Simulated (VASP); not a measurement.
HfBi3O: single point with PBE

The system is HfBi3O.

```xyz
5
Lattice="6.5310 0.0000 0.0000 -3.2655 5.6560 0.0000 0.0000 0.0000 3.8683" Properties=species:S:1:pos:R:3 pbc="T T T"
Hf    0.0000    0.0000    0.0000
Bi    3.2655    0.0000    1.9342
Bi   -1.6328    2.8280    1.9342
Bi    1.6328    2.8280    1.9342
O     0.0000    0.0000    1.9342
```

The cell was generated, and may not be a known phase.

* Program: VASP 6.6.1
* Task: single point
* Functional: PBE
* Potentials or basis: VASP PAW PBE potentials, release 64 (Hf_pv, Bi_d, O)
* Cutoff: 520 eV
* k mesh: 6 × 6 × 10
* Occupations: gaussian, width 0.1 eV
* Spin: no spin polarisation
* Dipole correction: no
* Further INCAR settings: ALGO = Normal; EDIFF = 1e-06; NBANDS = 38

The pressure is -0.4 GPa and the band gap on the k mesh is zero (an odd number of electrons rules out a gap without spin polarisation).

Stress tensor (GPa, compression positive):
```
-0.14  0.00  0.00
 0.00 -0.14  0.00
 0.00  0.00 -0.79
```

Levels at points of the mesh, in eV from the Fermi level:
| k point | band 28 | band 29 | band 30 | band 31 | band 32 | band 33 | band 34 | band 35 |
| --- | --- | --- | --- | --- | --- | --- | --- | --- |
| (0.00, 0.00, 0.00) | -1.72 | -0.46 | 0.26 | 0.90 | 0.90 | 1.24 | 1.24 | 2.82 |
| (0.50, 0.00, 0.00) | -1.54 | -0.46 | -0.24 | 0.12 | 0.69 | 0.97 | 1.68 | 2.40 |
| (0.00, 0.00, 0.50) | -1.82 | -1.82 | -1.05 | -1.05 | 1.54 | 2.03 | 2.03 | 2.42 |
| (0.50, 0.00, 0.50) | -2.89 | -1.58 | -0.30 | -0.10 | 0.21 | 0.33 | 0.65 | 0.79 |

Wall time 3.6 min on 1 thread of Intel(R) Xeon(R) Platinum 8488C (Sapphire Rapids), on a shared host, peak memory 0.38 GiB.

Caveat: spin-orbit coupling is left out, which moves the levels of the heavy elements.
